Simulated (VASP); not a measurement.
The system is TiH.

```xyz
4
Lattice="3.1600 0.0000 0.0000 -1.5800 2.7366 0.0000 0.0000 0.0000 5.1603" Properties=species:S:1:pos:R:3 pbc="T T T"
Ti    0.0000    1.8244    0.0000
Ti    1.5800    0.9122    2.5801
H     0.0000    1.8244    1.9351
H     1.5800    0.9122    4.5152
```

| Item | Value |
| --- | --- |
| Program | VASP 6.6.1 |
| Task | relaxation of cell and atoms |
| Functional | revPBE |
| Dispersion | D3(BJ) |
| Potentials or basis | VASP PAW PBE potentials, release 64 (Ti_sv, H) |
| Cutoff | 500 eV |
| k mesh | 6 × 6 × 4 |
| Occupations | methfessel-paxton, width 0.05 eV |
| Spin | no spin polarisation |

At the start: pressure -16.9 GPa; volume 11.16 Å³/atom.

How do energy, volume and symmetry change on relaxing?

Over 10 steps the energy falls by 106.3 meV/atom and the volume is 9.43 Å³/atom (-15.5 %); space group P6_3mc (No. 186, to 0.05 Å).

The path:
```tsv
step	energy change (eV)	largest force (eV/Å)	pressure (GPa)	volume (Å³)
1	0.0000	0.0527	-16.89	44.62
2	-0.4199	0.0846	1.06	37.45
3	-0.4207	0.0827	0.10	37.71
4	-0.4206	0.0818	-0.38	37.84
5	-0.4221	0.0536	-0.39	37.84
6	-0.4236	0.0079	-0.38	37.84
7	-0.4238	0.0907	-0.31	37.84
8	-0.4242	0.0422	-0.33	37.84
9	-0.4252	0.0015	0.06	37.73
10	-0.4252	0.0059	0.10	37.72
```

Final structure:
```
CELL_PARAMETERS angstrom
2.96169 0.00000 0.00000
-1.48085 2.56490 0.00000
0.00000 0.00000 4.96570
ATOMIC_POSITIONS crystal
Ti 0.33333 0.66667 0.00392
Ti 0.66667 0.33333 0.50392
H 0.33333 0.66667 0.37108
H 0.66667 0.33333 0.87108
```

Caveat: the k points lie up to 0.41 Å⁻¹ apart in the final cell; the volume moved by over 15 % at a fixed basis, so the end points are rough; the PAW data sets were made with another functional, which shifts forces and pressure a little; pairwise dispersion overbinds metals, which lowers pressure and volume.

Timing: the revPBE+D3(BJ) cell relaxation behind this (4 atoms in its input) needed 57 s of wall time on one MPI rank of AMD EPYC 9R45 (Zen 5). Command: `mpirun -np 1 vasp_std > vasp.out`. The host was shared with other jobs.
